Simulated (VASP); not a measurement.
# Te2Mo in VASP: single point with LDA

Aim: the single point of Te2Mo with LDA.

All numbers are computed with VASP 6.6.1; they aren't measurements. Logs are shortened: lines on timing, memory, paths and dates and some standing lists are left out, and cuts for length are marked.

**1. The cell of the first run**

The cell holds a sheet with vacuum, 3 atoms: a = 3.520 Å, b = 3.520 Å, c = 17.620 Å, α = 90.00°, β = 90.00°, γ = 120.00°.

**2. Single point, LDA**

Contents of INCAR:

```
SYSTEM = Te2Mo
  PREC = Accurate
  ENCUT = 400
  EDIFF = 1E-6
  ISMEAR = 0
  SIGMA = 0.03
  LREAL = .FALSE.
  LASPH = .TRUE.
  NELM = 120
  ALGO = Normal
  ISIF = 2
  LWAVE = .FALSE.
  LCHARG = .FALSE.
  LDIPOL = .TRUE.
  IDIPOL = 3
  DIPOL = 0.5 0.5 0.500
  GGA = CA
  NBANDS = 20
  GGA_COMPAT = .FALSE.
  NELMDL = -8
```

Contents of KPOINTS:

```
Automatic mesh
0
G
  12 12 1
  0 0 0
```

Contents of POSCAR:

```
Te2Mo
1.0
    3.5200000000      0.0000000000      0.0000000000
   -1.7600000000      3.0484094213      0.0000000000
    0.0000000000      0.0000000000     17.6200000000
Te Mo
2 1
Direct
    0.6666670000      0.3333330000      0.3972758229
    0.6666670000      0.3333330000      0.6027241771
    0.3333330000      0.6666670000      0.5000000000
```

Potentials or basis: VASP PAW LDA potentials, release 64 (Te, Mo_sv).

Started as:

```bash
> cat potpaw_LDA.64/Te/POTCAR potpaw_LDA.64/Mo_sv/POTCAR > POTCAR
> mpirun -np 1 vasp_std > vasp.out
```

OUTCAR:

```text
SYSTEM = Te2Mo
   PREC = Accurate
   ENCUT = 400
   EDIFF = 1E-6
   ISMEAR = 0
   LREAL = .FALSE.
   LASPH = .TRUE.
   NELM = 120
   ISIF = 2
   GGA = CA
   NELMDL = -8

 ion  position               nearest neighbor table
   1  0.667  0.333  0.397-   3 2.72   3 2.72   3 2.72   2 3.62
   2  0.667  0.333  0.603-   3 2.72   3 2.72   3 2.72   1 3.62
   3  0.333  0.667  0.500-   1 2.72   2 2.72   1 2.72   2 2.72   1 2.72   2 2.72

  LATTYP: Found a hexagonal cell.
 ALAT       =     3.5200000000
 C/A-ratio  =     5.0056818182

  Lattice vectors:

 A1 = (   3.5200000000,   0.0000000000,   0.0000000000)
 A2 = (  -1.7600000000,   3.0484094213,   0.0000000000)
 A3 = (   0.0000000000,   0.0000000000,  17.6200000000)

Analysis of symmetry for initial positions (statically):
=====================================================================
 Subroutine PRICEL returns:
 Original cell was already a primitive cell.

 Routine SETGRP: Setting up the symmetry group for a
 hexagonal supercell.

 Subroutine GETGRP returns: Found 12 space group operations
 (whereof 12 operations were pure point group operations)
 out of a pool of 24 trial point group operations.

The static configuration has the point symmetry D_3h.

Analysis of symmetry for dynamics (positions and initial velocities):
=====================================================================
 Subroutine PRICEL returns:
 Original cell was already a primitive cell.

 Routine SETGRP: Setting up the symmetry group for a
 hexagonal supercell.

 Subroutine GETGRP returns: Found 12 space group operations
 (whereof 12 operations were pure point group operations)
 out of a pool of 24 trial point group operations.

The dynamic configuration has the point symmetry D_3h.

 Subroutine INISYM returns: Found 12 space group operations
 (whereof 12 operations are pure point group operations),
 and found     1 'primitive' translations

----------------------------------------------------------------------------------------

                                     Primitive cell

  volume of cell :     189.0697

  direct lattice vectors                    reciprocal lattice vectors
     3.520000000  0.000000000  0.000000000     0.284090909  0.164019963  0.000000000
    -1.760000000  3.048409421  0.000000000     0.000000000  0.328039926  0.000000000
     0.000000000  0.000000000 17.620000000     0.000000000  0.000000000  0.056753689

  length of vectors
     3.520000000  3.520000000 17.620000000     0.328039926  0.328039926  0.056753689

  position of ions in fractional coordinates (direct lattice)
     0.666667000  0.333333000  0.397275823
     0.666667000  0.333333000  0.602724177
     0.333333000  0.666667000  0.500000000

  ion indices of the primitive-cell ions
   primitive index   ion index
                 1           1
                 2           2
                 3           3

----------------------------------------------------------------------------------------

 KPOINTS: Automatic mesh

Automatic generation of k-mesh.
 Grid dimensions read from file:
 generate k-points for:   12   12    1

 Generating k-lattice:

  Cartesian coordinates                     Fractional coordinates (reciprocal lattice)
     0.023674242  0.013668330  0.000000000     0.083333333  0.000000000  0.000000000
     0.000000000  0.027336660  0.000000000     0.000000000  0.083333333  0.000000000
     0.000000000  0.000000000  0.056753689     0.000000000  0.000000000  1.000000000

  Length of vectors
     0.027336660  0.027336660  0.056753689

  Shift w.r.t. Gamma in fractional coordinates (k-lattice)
     0.000000000  0.000000000  0.000000000

 Subroutine IBZKPT returns following result:
 ===========================================

 Found     19 irreducible k-points:

 Following reciprocal coordinates:
            Coordinates               Weight
  0.000000  0.000000  0.000000      1.000000
  0.083333 -0.000000  0.000000      6.000000
  0.166667 -0.000000  0.000000      6.000000
  0.250000  0.000000  0.000000      6.000000
  0.333333 -0.000000  0.000000      6.000000
  0.416667 -0.000000  0.000000      6.000000
[... 11 lines left out ...]
  0.333333  0.250000  0.000000     12.000000
  0.333333  0.333333  0.000000      2.000000
   k-points           NKPTS =     19   k-points in BZ     NKDIM =     19   number of bands    NBANDS=     20
   number of dos      NEDOS =    301   number of ions     NIONS =      3
   total plane-waves  NPLWV =  69120
   dimension x,y,z NGX =    24 NGY =   24 NGZ =  120
   dimension x,y,z NGXF=    48 NGYF=   48 NGZF=  240
   ions per type =               2   1
   NGX,Y,Z   is equivalent  to a cutoff of  11.33, 11.33, 11.32 a.u.
   NGXF,Y,Z  is equivalent  to a cutoff of  22.67, 22.67, 22.64 a.u.
 SYSTEM =  Te2Mo
   PREC   = accura    normal or accurate (medium, high low for compatibility)
   ISTART =      0    job   : 0-new  1-cont  2-samecut
   ICHARG =      2    charge: 1-file 2-atom 10-const
   ISPIN  =      1    spin polarized calculation?
   LNONCOLLINEAR =      F non collinear calculations
   LSORBIT =      F    spin-orbit coupling
   LASPH  =      T    aspherical Exc in radial PAW
   ENCUT  =  400.0 eV  29.40 Ry    5.42 a.u.   5.74  5.74 28.73*2*pi/ulx,y,z
   NELM   =    120;   NELMIN=  2; NELMDL= -8     # of ELM steps
   EDIFF  = 0.1E-05   stopping-criterion for ELM
   LREAL  =      F    real-space projection
   EDIFFG = 0.1E-04   stopping-criterion for IOM
   NSW    =      0    number of steps for IOM
   IBRION =     -1    ionic relax: 0-MD 1-quasi-New 2-CG
   NFREE  =      0    steps in history (QN), initial steepest desc. (CG)
   ISIF   =      2    stress and relaxation
   ISYM   =      2    0-nonsym 1-usesym 2-fastsym
   POTIM  = 0.5000    time-step for ionic-motion
   TEBEG  =    0.0;   TEEND  =   0.0 temperature during run
   PSTRESS=    0.0 pullay stress
   NELECT =      26.0000    total number of electrons
   NUPDOWN=      -1.0000    fix difference up-down
   EMIN   =  10.00;   EMAX   =-10.00  energy-range for DOS
   EFERMI =   0.00;   METHOD = LEGACY
   ISMEAR =     0;   SIGMA  =   0.03  broadening in eV -4-tet -1-fermi 0-gaus
   EFERMI_NEDOS =   21; number of points for ismear=-14 and -15
   IALGO  =     38    algorithm
   IMIX   =      4    mixing-type and parameters
     AMIX     =   0.40;   BMIX     =  1.00
     AMIX_MAG =   1.60;   BMIX_MAG =  1.00
  volume/ion in A,a.u.               =      63.02       425.30
  Fermi-wavevector in a.u.,A,eV,Ry     =   0.845004  1.596826  9.714987  0.714031
  Thomas-Fermi vector in A             =   1.960123
   LORBIT       =      0    0 simple, 1 ext, 2 COOP (PROOUT), +10 PAW based schemes
   GGA     = CA    functional components
   LHFCALC =     F    Hartree Fock is set to
   AEXX    =    0.0000 exact exchange contribution
   IVDW    =     0    specifies the selected vdW correction
   LEPSILON=     F    determine dielectric tensor
   LRPA    =     F    only Hartree local field effects (RPA)
 non-spin polarized calculation
 Gauss-broadening in eV      SIGMA  =   0.03
  energy-cutoff  :      400.00
  volume of cell :      189.07
 maximum number of plane-waves:      3454
 NGX is ok and might be reduce to    24

 number of electron      26.0000001 magnetization

 dipolmoment           0.000000      0.000000     -0.000000 electrons x Angstroem

 Free energy of the ion-electron system (eV)
  ---------------------------------------------------
  ext. energy  EPLUGINS =         0.00000000
  ---------------------------------------------------
  free energy    TOTEN  =       -20.44060268 eV

  energy without entropy =      -20.44060268  energy(sigma->0) =      -20.44060268

 E-fermi :   0.3006     XC(G=0):  -4.8652

 val. band max:        0.0010802282   @ k =   0.3333   0.3333   0.0000
 cond. band min:       1.1443345499   @ k =   0.3333   0.3333   0.0000
 fundamental gap:      1.1432543218
 Fermi energy:         0.3005587768

 k-point     1 :       0.0000    0.0000    0.0000
  band No.  band energies     occupation
      1     -60.2941      2.00000
      2     -34.6548      2.00000
      3     -34.5121      2.00000
      4     -34.5121      2.00000
      5     -12.6543      2.00000
      6     -11.7138      2.00000
[... 12 lines left out ...]
     19       4.8121      0.00000
     20       5.6732      0.00000

 k-point     2 :       0.0833   -0.0000    0.0000
  band No.  band energies     occupation
      1     -60.2934      2.00000
      2     -34.6530      2.00000
      3     -34.5211      2.00000
      4     -34.5142      2.00000
      5     -12.5571      2.00000
      6     -11.6464      2.00000
[... 12 lines left out ...]
     19       4.9309      0.00000
     20       5.8524      0.00000

 k-point     3 :       0.1667   -0.0000    0.0000
  band No.  band energies     occupation
      1     -60.2916      2.00000
      2     -34.6476      2.00000
      3     -34.5453      2.00000
      4     -34.5199      2.00000
      5     -12.2746      2.00000
      6     -11.4506      2.00000
[... 12 lines left out ...]
     19       5.2685      0.00000
     20       6.1698      0.00000

 k-point     4 :       0.2500    0.0000    0.0000
  band No.  band energies     occupation
      1     -60.2891      2.00000
      2     -34.6402      2.00000
      3     -34.5780      2.00000
      4     -34.5276      2.00000
      5     -11.8378      2.00000
      6     -11.1502      2.00000
[... 314 lines left out ...]
 k-point    18 :       0.3333    0.2500    0.0000
  band No.  band energies     occupation
      1     -60.2832      2.00000
      2     -34.6229      2.00000
      3     -34.6208      2.00000
      4     -34.5800      2.00000
      5     -10.4174      2.00000
      6     -10.1946      2.00000
[... 12 lines left out ...]
     19       5.9526      0.00000
     20       7.0726      0.00000

 k-point    19 :       0.3333    0.3333    0.0000
  band No.  band energies     occupation
      1     -60.2828      2.00000
      2     -34.6218      2.00000
      3     -34.6115      2.00000
      4     -34.5946      2.00000
      5     -10.3185      2.00000
      6     -10.1257      2.00000
[... 12 lines left out ...]
     19       5.1299      0.00000
     20       7.2647      0.00000

------------------------ aborting loop because EDIFF is reached ----------------------------------------

 vacuum level on the upper side and lower side of the slab       (xc-potential included)        -0.138        -0.138

  FORCE on cell =-STRESS in cart. coord.  units (eV):
  Direction    XX          YY          ZZ          XY          YZ          ZX
  --------------------------------------------------------------------------------------
  -------------------------------------------------------------------------------------
  Total       -1.7450548     -1.7450548     -1.6766681     -0.0000000      0.0000000      0.0000000
  in kB      -14.7876029    -14.7876029    -14.2080940     -0.0000000      0.0000000      0.0000000
  external PRESSURE =     -14.5944333 kB  Pullay stress =       0.0000000 kB

 VOLUME and BASIS-vectors are now :
 -----------------------------------------------------------------------------
  energy-cutoff  :      400.00
  volume of cell :      189.07
      direct lattice vectors                 reciprocal lattice vectors
     3.520000000  0.000000000  0.000000000     0.284090909  0.164019963  0.000000000
    -1.760000000  3.048409421  0.000000000     0.000000000  0.328039926  0.000000000
     0.000000000  0.000000000 17.620000000     0.000000000  0.000000000  0.056753689

 POSITION                                       TOTAL-FORCE (eV/Angst)
 -----------------------------------------------------------------------------------
      1.76000      1.01614      7.00000         0.000000     -0.000000      0.439234
      1.76000      1.01614     10.62000         0.000000     -0.000000     -0.439234
     -0.00000      2.03227      8.81000        -0.000000      0.000000      0.000000
 -----------------------------------------------------------------------------------
    total drift:                                0.002454     -0.001417      0.000000

  FREE ENERGIE OF THE ION-ELECTRON SYSTEM (eV)
  ---------------------------------------------------
  free  energy   TOTEN  =       -20.4406026783 eV

  energy  without entropy=      -20.4406026783  energy(sigma->0) =      -20.44060268

 vacuum level on the upper side and lower side of the slab         5.033         5.033
```

Wall time 59 s (1 thread of Intel Xeon (Emerald Rapids), shared host); peak memory 0.22 GiB.

Results:

```
Free energy            : -20.4406 eV
Largest force          : 0.439 eV/Å
Band gap on the k mesh : 1.14 eV
```

Forces in eV/Å, atoms in the order of the input:
```
Te   0.000  0.000  0.439
Te   0.000  0.000 -0.439
Mo   0.000  0.000  0.000
```

Caveat: spin-orbit coupling is left out, which moves the levels of the heavy elements.
